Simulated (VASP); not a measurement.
Input of a VASP 6.6.1 run:

Contents of INCAR:

```
SYSTEM = Fe
  ALGO = Normal
  EDIFF = 1E-7
  EDIFFG = -0.01
  ENCUT = 600
  GGA = PS
  IBRION = 2
  ISIF = 3
  ISMEAR = 0
  LASPH = .TRUE.
  LCHARG = .FALSE.
  LREAL = .FALSE.
  LWAVE = .FALSE.
  NELM = 80
  NSW = 80
  PREC = Accurate
  SIGMA = 0.1
```

KPOINTS

```
k-points
0
G
  18 18 12
  0 0 0
```

POSCAR

```
Fe
1.0
    2.4275576560      0.0000000000      0.0000000000
   -1.2137788280      2.1023265992      0.0000000000
    0.0000000000      0.0000000000      3.8464955664
Fe
2
Direct
    0.3333333333      0.6666666667      0.2500000000
    0.6666666667      0.3333333333      0.7500000000
```

Potentials or basis: VASP PAW PBE potentials, release 64 (Fe).

Command:

```sh
$ cat potpaw_PBE.64/Fe/POTCAR > POTCAR
$ mpirun -np 1 vasp_std > vasp.out
```

(1) What does it give for the relaxed volume?

(2) Predict the band gap on the k mesh.

Results:

(1) 9.80 Å³/atom.

(2) zero (bands 8 and 9 overlap by 2.05 eV).

Caveat: the PAW data sets were made with another functional, which shifts forces and pressure a little; the run has no spin polarisation.

Time and hardware: the PBEsol cell relaxation behind this (2 atoms in its input) needed 3.6 min on one MPI rank of Intel Xeon 8259CL. The host was shared with other jobs, which can slow a run.
